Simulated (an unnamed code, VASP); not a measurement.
**One calculation of CdH2O2, two programs**

Contents of INCAR:

```
  PREC = Accurate
  ENCUT = 520
  EDIFF = 1E-6
  ISMEAR = 0
  SIGMA = 0.05
  LREAL = False
  LASPH = True
  NELM = 80
  ALGO = Normal
  ISIF = 2
  LWAVE = False
  LCHARG = False
  GGA = PS
  NBANDS = 21
```

KPOINTS

```
regular mesh
0
Gamma
  9 9 6
```

The input POSCAR:

```
CdH2O2
1.0
    3.5682588542      0.0000000000      0.0000000000
   -1.7841294271      3.0902028150      0.0000000000
    0.0000000000      0.0000000000      4.5036899113
Cd H O
1 2 2
Direct
    0.0000000000      0.0000000000      0.0000000000
    0.6666666667      0.3333333333      0.5509607200
    0.3333333333      0.6666666667      0.4490392800
    0.6666666667      0.3333333333      0.7593720000
    0.3333333333      0.6666666667      0.2406280000
```

Input for the unnamed code:

```yaml
crystal:
  lattice:
    - [3.5682588542, 0.0, 0.0]
    - [-1.7841294271, 3.090202815, 0.0]
    - [0.0, 0.0, 4.5036899113]
  atoms:
    - { symbol: Cd, position: [0.0, 0.0, 0.0] }
    - { symbol: H, position: [0.6666666667, 0.3333333333, 0.55096072] }
    - { symbol: H, position: [0.3333333333, 0.6666666667, 0.44903928] }
    - { symbol: O, position: [0.6666666667, 0.3333333333, 0.759372] }
    - { symbol: O, position: [0.3333333333, 0.6666666667, 0.240628] }
basis:
  ecutwfc: 420
kpoints:
  mp_grid: { grid: [9, 9, 6] }
hamiltonian:
  xc: pbesol
scf:
  occupations: { method: gaussian, width: 0.05 }
output:
  forces: true
  stress: true
  eigenvalues: true
```

Change from the starting cell: strain +0.015 along x and y, -0.030 along z, atoms carried along.

Alike in both runs: task single point; functional PBEsol; k mesh 9 × 9 × 6; occupations gaussian, width 0.05 eV; no spin polarisation.

|  | VASP | unnamed code |
| --- | --- | --- |
| version | VASP 6.6.1 | unnamed code |
| potentials or method | VASP PAW PBE potentials, release 64 (Cd, H, O) | scalar-relativistic, plane waves, PAW |
| plane-wave cutoff (eV) | 520 | 420 |
| valence electrons in the cell | 26 | 34 |

VASP gave:

* gap on the k mesh at the Fermi level (eV): 1.63
* least direct gap on the mesh (eV): 2.04
* pressure (GPa): 2.6
* traceless stress, the component that is largest in VASP (GPa): 10.68
* rms of the force components (eV/Å): 1.183

Problem. Which values does the unnamed code return?

Solution. gap on the k mesh at the Fermi level (eV): 1.64; least direct gap on the mesh (eV): 2.05; pressure (GPa): 1.7; traceless stress, the component that is largest in VASP (GPa): 10.01; rms of the force components (eV/Å): 1.094.

VASP's potentials were made for PBE, not for PBEsol. Atom by atom the forces differ by 0.091 eV/Å (rms over components). With one functional, cell and mesh, what is left measures potentials, basis and numerics. VASP's potentials hold 26 valence electrons a cell and the unnamed code's 34, so a difference there can come from the potentials and not from the codes.
